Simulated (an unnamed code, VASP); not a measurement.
**One calculation of Ta2N, two programs**

```
Ta N
1.0
     3.16122    0.00000    0.00000
    -1.58061    2.73770    0.00000
     0.00000    0.00000    4.39125
Ta N
2 1
Direct
  0.66667 0.33333 0.74637
  0.33333 0.66667 0.25363
  0.00000 0.00000 0.00000
```

Alike in both runs: task single point; functional PBEsol; k mesh 18 × 18 × 10; occupations gaussian, width 0.15 eV; no spin polarisation.

```csv
,VASP,unnamed code
version,VASP 6.6.1,unnamed code
potentials or method,"VASP PAW PBE potentials, release 64 (Ta_pv, N)","scalar-relativistic, plane waves, PAW"
plane-wave cutoff (eV),520,520
valence electrons in the cell,27,31
```

The unnamed code gave:

* gap on the k mesh at the Fermi level (eV): none
* pressure (GPa): 15.0
* traceless stress, the component that is largest in VASP (GPa): 23.10
* rms of the force components (eV/Å): 0.332

**Question.** Estimate VASP's values.

**Answer.** gap on the k mesh at the Fermi level (eV): none; pressure (GPa): 15.8; traceless stress, the component that is largest in VASP (GPa): 23.02; rms of the force components (eV/Å): 0.301.

VASP's potentials were made for PBE, not for PBEsol, and the unnamed code warns of the same on its side. Atom by atom the forces differ by 0.031 eV/Å (rms over components). A gap of «none» marks a metal or a gap that the smearing closes. VASP's potentials hold 27 valence electrons a cell and the unnamed code's 31, so a difference there can come from the potentials and not from the codes.

Spin-orbit coupling is off throughout.

Time and hardware:

|  | VASP | unnamed code |
| --- | --- | --- |
| wall time | not given | 4.6 s |
| run on | 1 core | 2 threads |
| processor | Intel Xeon Platinum 8488C (Sapphire Rapids) | Intel Xeon 6975P-C (Granite Rapids) |
| launch command | `mpirun -np 1 vasp_std > vasp.out` | `dft run input.yaml --threads 2 --pin off --max-ram 4096MiB --backend cpu --events-out ev --progress --plain --runs-dir out` |

Each run was timed once on a host shared with other jobs, which can slow it. A run may also have computed things that aren't shown. The unnamed code was a development build.
